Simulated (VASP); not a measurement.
# Au (Fm-3m) in VASP: single point with LDA

Aim: the single point of Au with LDA.

All numbers are computed with VASP 6.6.1; they aren't measurements. Logs are shortened: lines on timing, memory, paths and dates and some standing lists are left out, and cuts for length are marked.

**1. The cell of the first run**

It takes space group Fm-3m (No. 225, cubic). Conventional cell: a = 4.048 Å, b = 4.048 Å, c = 4.048 Å, α = 90.00°, β = 90.00°, γ = 90.00°. Au (site symmetry m-3m) has 12 Au at 2.86 Å within 3.8 Å.

**2. Single point, LDA**

Contents of INCAR:

```
PREC = Accurate
ENCUT = 500
EDIFF = 1E-6
ISMEAR = 0
SIGMA = 0.1
LREAL = False
LASPH = True
NELM = 120
ALGO = Normal
ISIF = 2
LWAVE = False
LCHARG = True
GGA = CA
LELF = True
LVHAR = True
NBANDS = 12
GGA_COMPAT = False
```

Contents of KPOINTS:

```
Automatic mesh
0
Gamma
  18 18 18
```

Contents of POSCAR:

```
Au
1.0
    0.0000000000      2.0241477172      2.0241477172
    2.0241477172      0.0000000000      2.0241477172
    2.0241477172      2.0241477172      0.0000000000
Au
1
Direct
    0.0000000000      0.0000000000      0.0000000000
```

Potentials or basis: VASP PAW LDA potentials, release 64 (Au).

Started as:

```
$ cat potpaw_LDA.64/Au/POTCAR > POTCAR
$ mpirun -np 1 vasp_std > vasp.out
```

OUTCAR:

```text
PREC = Accurate
   ENCUT = 500
   EDIFF = 1E-6
   ISMEAR = 0
   LREAL = False
   LASPH = True
   NELM = 120
   ISIF = 2
   GGA = CA

 ion  position               nearest neighbor table
   1  0.000  0.000  0.000-

  LATTYP: Found a face centered cubic cell.
 ALAT       =     4.0482954344

  Lattice vectors:

 A1 = (   0.0000000000,   2.0241477172,   2.0241477172)
 A2 = (   2.0241477172,   0.0000000000,   2.0241477172)
 A3 = (   2.0241477172,   2.0241477172,   0.0000000000)

Analysis of symmetry for initial positions (statically):
=====================================================================
 Subroutine PRICEL returns:
 Original cell was already a primitive cell.

 Routine SETGRP: Setting up the symmetry group for a
 face centered cubic supercell.

 Subroutine GETGRP returns: Found 48 space group operations
 (whereof 48 operations were pure point group operations)
 out of a pool of 48 trial point group operations.

The static configuration has the point symmetry O_h .

Analysis of symmetry for dynamics (positions and initial velocities):
=====================================================================
 Subroutine PRICEL returns:
 Original cell was already a primitive cell.

 Routine SETGRP: Setting up the symmetry group for a
 face centered cubic supercell.

 Subroutine GETGRP returns: Found 48 space group operations
 (whereof 48 operations were pure point group operations)
 out of a pool of 48 trial point group operations.

The dynamic configuration has the point symmetry O_h .

 Subroutine INISYM returns: Found 48 space group operations
 (whereof 48 operations are pure point group operations),
 and found     1 'primitive' translations

----------------------------------------------------------------------------------------

                                     Primitive cell

  volume of cell :      16.5866

  direct lattice vectors                    reciprocal lattice vectors
     0.000000000  2.024147717  2.024147717    -0.247017545  0.247017545  0.247017545
     2.024147717  0.000000000  2.024147717     0.247017545 -0.247017545  0.247017545
     2.024147717  2.024147717  0.000000000     0.247017545  0.247017545 -0.247017545

  length of vectors
     2.862577154  2.862577154  2.862577154     0.427846938  0.427846938  0.427846938

  position of ions in fractional coordinates (direct lattice)
     0.000000000  0.000000000  0.000000000

  ion indices of the primitive-cell ions
   primitive index   ion index
                 1           1

----------------------------------------------------------------------------------------

 KPOINTS: Automatic mesh

Automatic generation of k-mesh.
 Grid dimensions read from file:
 generate k-points for:   18   18   18

 Generating k-lattice:

  Cartesian coordinates                     Fractional coordinates (reciprocal lattice)
    -0.013723197  0.013723197  0.013723197     0.055555556  0.000000000  0.000000000
     0.013723197 -0.013723197  0.013723197     0.000000000  0.055555556  0.000000000
     0.013723197  0.013723197 -0.013723197     0.000000000  0.000000000  0.055555556

  Length of vectors
     0.023769274  0.023769274  0.023769274

  Shift w.r.t. Gamma in fractional coordinates (k-lattice)
     0.000000000  0.000000000  0.000000000

 Subroutine IBZKPT returns following result:
 ===========================================

 Found    195 irreducible k-points:

 Following reciprocal coordinates:
            Coordinates               Weight
  0.000000  0.000000  0.000000      1.000000
  0.055556  0.000000  0.000000      8.000000
  0.111111  0.000000  0.000000      8.000000
  0.166667  0.000000  0.000000      8.000000
  0.222222  0.000000  0.000000      8.000000
  0.277778  0.000000  0.000000      8.000000
[... 16 lines left out ...]
 -0.277778  0.055556  0.000000     24.000000
 -0.222222  0.055556  0.000000     24.000000
 [... further k-points ...]
   k-points           NKPTS =    195   k-points in BZ     NKDIM =    195   number of bands    NBANDS=     12
   number of dos      NEDOS =    301   number of ions     NIONS =      1
   total plane-waves  NPLWV =  13824
   dimension x,y,z NGX =    24 NGY =   24 NGZ =   24
   dimension x,y,z NGXF=    48 NGYF=   48 NGZF=   48
   ions per type =               1
   NGX,Y,Z   is equivalent  to a cutoff of  13.94, 13.94, 13.94 a.u.
   NGXF,Y,Z  is equivalent  to a cutoff of  27.88, 27.88, 27.88 a.u.
 SYSTEM =  unknown system
   PREC   = accura    normal or accurate (medium, high low for compatibility)
   ISTART =      0    job   : 0-new  1-cont  2-samecut
   ICHARG =      2    charge: 1-file 2-atom 10-const
   ISPIN  =      1    spin polarized calculation?
   LNONCOLLINEAR =      F non collinear calculations
   LSORBIT =      F    spin-orbit coupling
   LASPH  =      T    aspherical Exc in radial PAW
   ENCUT  =  500.0 eV  36.75 Ry    6.06 a.u.   5.22  5.22  5.22*2*pi/ulx,y,z
   NELM   =    120;   NELMIN=  2; NELMDL= -5     # of ELM steps
   EDIFF  = 0.1E-05   stopping-criterion for ELM
   LREAL  =      F    real-space projection
   EDIFFG = 0.1E-04   stopping-criterion for IOM
   NSW    =      0    number of steps for IOM
   IBRION =     -1    ionic relax: 0-MD 1-quasi-New 2-CG
   NFREE  =      0    steps in history (QN), initial steepest desc. (CG)
   ISIF   =      2    stress and relaxation
   ISYM   =      2    0-nonsym 1-usesym 2-fastsym
   POTIM  = 0.5000    time-step for ionic-motion
   TEBEG  =    0.0;   TEEND  =   0.0 temperature during run
   PSTRESS=    0.0 pullay stress
   NELECT =      11.0000    total number of electrons
   NUPDOWN=      -1.0000    fix difference up-down
   EMIN   =  10.00;   EMAX   =-10.00  energy-range for DOS
   EFERMI =   0.00;   METHOD = LEGACY
   ISMEAR =     0;   SIGMA  =   0.10  broadening in eV -4-tet -1-fermi 0-gaus
   EFERMI_NEDOS =   21; number of points for ismear=-14 and -15
   IALGO  =     38    algorithm
   IMIX   =      4    mixing-type and parameters
     AMIX     =   0.40;   BMIX     =  1.00
     AMIX_MAG =   1.60;   BMIX_MAG =  1.00
  volume/ion in A,a.u.               =      16.59       111.93
  Fermi-wavevector in a.u.,A,eV,Ry     =   1.427645  2.697858 27.730985  2.038170
  Thomas-Fermi vector in A             =   2.547792
   LORBIT       =      0    0 simple, 1 ext, 2 COOP (PROOUT), +10 PAW based schemes
   GGA     = CA    functional components
   LHFCALC =     F    Hartree Fock is set to
   AEXX    =    0.0000 exact exchange contribution
   IVDW    =     0    specifies the selected vdW correction
   LEPSILON=     F    determine dielectric tensor
   LRPA    =     F    only Hartree local field effects (RPA)
 non-spin polarized calculation
 Gauss-broadening in eV      SIGMA  =   0.10
  energy-cutoff  :      500.00
  volume of cell :       16.59
 maximum number of plane-waves:       444
 NGX is ok and might be reduce to    24

 number of electron      10.9999999 magnetization

 Free energy of the ion-electron system (eV)
  ---------------------------------------------------
  ext. energy  EPLUGINS =         0.00000000
  ---------------------------------------------------
  free energy    TOTEN  =        -4.44610214 eV

  energy without entropy =       -4.44464300  energy(sigma->0) =       -4.44537257

 E-fermi :   9.7299     XC(G=0): -13.1401

 val. band max:        9.7200486919   @ k =   0.5000   0.1667   0.0556
 cond. band min:       9.7438083448   @ k =   0.5000   0.2778   0.1111
 fundamental gap:      0.0237596529
 Fermi energy:         9.7299493007

 k-point     1 :       0.0000    0.0000    0.0000
  band No.  band energies     occupation
      1      -0.4542      2.00000
      2       4.8922      2.00000
      3       4.8922      2.00000
      4       4.8922      2.00000
      5       6.5060      2.00000
      6       6.5060      2.00000
      7      24.1951      0.00000
      8      28.3061      0.00000
      9      28.3061      0.00000
     10      28.3061      0.00000
     11      33.4232      0.00000
     12      38.3097      0.00000

 k-point     2 :       0.0556    0.0000    0.0000
  band No.  band energies     occupation
      1      -0.3435      2.00000
      2       4.8542      2.00000
      3       4.9316      2.00000
      4       4.9316      2.00000
      5       6.4874      2.00000
      6       6.4874      2.00000
      7      24.3342      0.00000
      8      27.6083      0.00000
      9      28.4452      0.00000
     10      28.4452      0.00000
     11      34.0460      0.00000
     12      36.8680      0.00000

 k-point     3 :       0.1111    0.0000    0.0000
  band No.  band energies     occupation
      1      -0.0203      2.00000
      2       4.7576      2.00000
      3       5.0344      2.00000
      4       5.0344      2.00000
      5       6.4492      2.00000
      6       6.4492      2.00000
      7      24.6684      0.00000
      8      26.1415      0.00000
      9      28.8410      0.00000
     10      28.8410      0.00000
     11      33.8549      0.00000
     12      36.2045      0.00000
[... 286 lines left out ...]
 k-point    23 :      -0.2778    0.0556    0.0000
  band No.  band energies     occupation
      1       1.8860      2.00000
      2       4.9218      2.00000
      3       5.1596      2.00000
      4       5.1779      2.00000
      5       6.6957      2.00000
      6       7.2563      2.00000
      7      19.2937      0.00000
      8      24.9807      0.00000
      9      27.8868      0.00000
     10      30.5530      0.00000
     11      31.4853      0.00000
     12      33.0507      0.00000

 k-point    24 :      -0.2222    0.0556    0.0000
  band No.  band energies     occupation
      1       1.3836      2.00000
      2       4.6036      2.00000
      3       5.2140      2.00000
      4       5.2547      2.00000
      5       6.3984      2.00000
      6       6.9085      2.00000
      7      21.4857      0.00000
      8      25.3888      0.00000
      9      28.4961      0.00000
     10      30.6899      0.00000
     11      31.4109      0.00000
     12      32.8198      0.00000

 [... further k-points ...]

------------------------ aborting loop because EDIFF is reached ----------------------------------------

  FORCE on cell =-STRESS in cart. coord.  units (eV):
  Direction    XX          YY          ZZ          XY          YZ          ZX
  --------------------------------------------------------------------------------------
  -------------------------------------------------------------------------------------
  Total        0.0545751      0.0545751      0.0545751      0.0000000      0.0000000      0.0000000
  in kB        5.2716751      5.2716751      5.2716751      0.0000000      0.0000000      0.0000000
  external PRESSURE =       5.2716751 kB  Pullay stress =       0.0000000 kB

 VOLUME and BASIS-vectors are now :
 -----------------------------------------------------------------------------
  energy-cutoff  :      500.00
  volume of cell :       16.59
      direct lattice vectors                 reciprocal lattice vectors
     0.000000000  2.024147717  2.024147717    -0.247017545  0.247017545  0.247017545
     2.024147717  0.000000000  2.024147717     0.247017545 -0.247017545  0.247017545
     2.024147717  2.024147717  0.000000000     0.247017545  0.247017545 -0.247017545

 POSITION                                       TOTAL-FORCE (eV/Angst)
 -----------------------------------------------------------------------------------
      0.00000      0.00000      0.00000         0.000000      0.000000      0.000000
 -----------------------------------------------------------------------------------
    total drift:                               -0.000000      0.000000      0.000000

  FREE ENERGIE OF THE ION-ELECTRON SYSTEM (eV)
  ---------------------------------------------------
  free  energy   TOTEN  =        -4.4461021430 eV

  energy  without entropy=       -4.4446430048  energy(sigma->0) =       -4.44537257
```

It took 16 s on 1 thread of Intel Xeon 8481C, shared host; peak memory 0.16 GiB.

Results:

| Quantity | Value |
| --- | --- |
| Free energy | -4.4461 eV |
| Pressure | 0.5 GPa |
| Band gap on the k mesh | zero (an odd number of electrons rules out a gap without spin polarisation) |

Caveat: spin-orbit coupling is left out, which moves the levels of the heavy elements.

The gap in the log of VASP goes by the Fermi energy; the results here count the filled bands.